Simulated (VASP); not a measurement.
The system is WS2.

```
W S
1.0
     3.18000    0.00000    0.00000
    -1.59000    2.75396    0.00000
     0.00000    0.00000   12.50000
W S
2 4
Direct
  0.66667 0.33333 0.75000
  0.33333 0.66667 0.25000
  0.66667 0.33333 0.37500
  0.33333 0.66667 0.87500
  0.66667 0.33333 0.12500
  0.33333 0.66667 0.62500
```

Base run:

- Program: VASP 6.6.1
- Functional: PBE
- Potentials or basis: VASP PAW PBE potentials, release 64 (W_sv, S)
- Cutoff: 520 eV
- k mesh: 10 × 10 × 3
- Occupations: fermi-dirac, width 0.05 eV
- Spin: no spin polarisation
- Hubbard terms: W d U = 1.0 eV

Its results: band gap on the k mesh 1.14 eV (least direct gap 2.08 eV); pressure 3.0 GPa; largest force 0.221 eV/Å.

Question: The run is repeated on the same cell with these changes: functional from PBE to RPBE; hubbard terms from W d U = 1.0 eV to none. What comes out?

Answer: Band gap on the k mesh 1.19 eV (least direct gap 2.09 eV); pressure 4.8 GPa; largest force 0.202 eV/Å.

Several settings changed at once.

Caveats: the cell stands under pressure; spin-orbit coupling is left out, which moves the levels of the heavy elements; this functional lacks dispersion, which binds layers or chains, so the pressure and a relaxed spacing across them are unreliable; the PAW data sets were made with another functional, which shifts forces and pressure a little (at least some runs).

A k mesh can miss the band edges.

Wall-clock times with 6 atoms in the input: RPBE single point, 80 s on one MPI rank of Intel Xeon Platinum 8259CL (Skylake/Cascade Lake); PBE+U single point, 2.3 min on one MPI rank of virtual AMD Turin. Launch command: `mpirun -np 1 vasp_std > vasp.out`. The times give a sense of scale, and aren't a controlled comparison. The hosts were shared, so the times are rough.
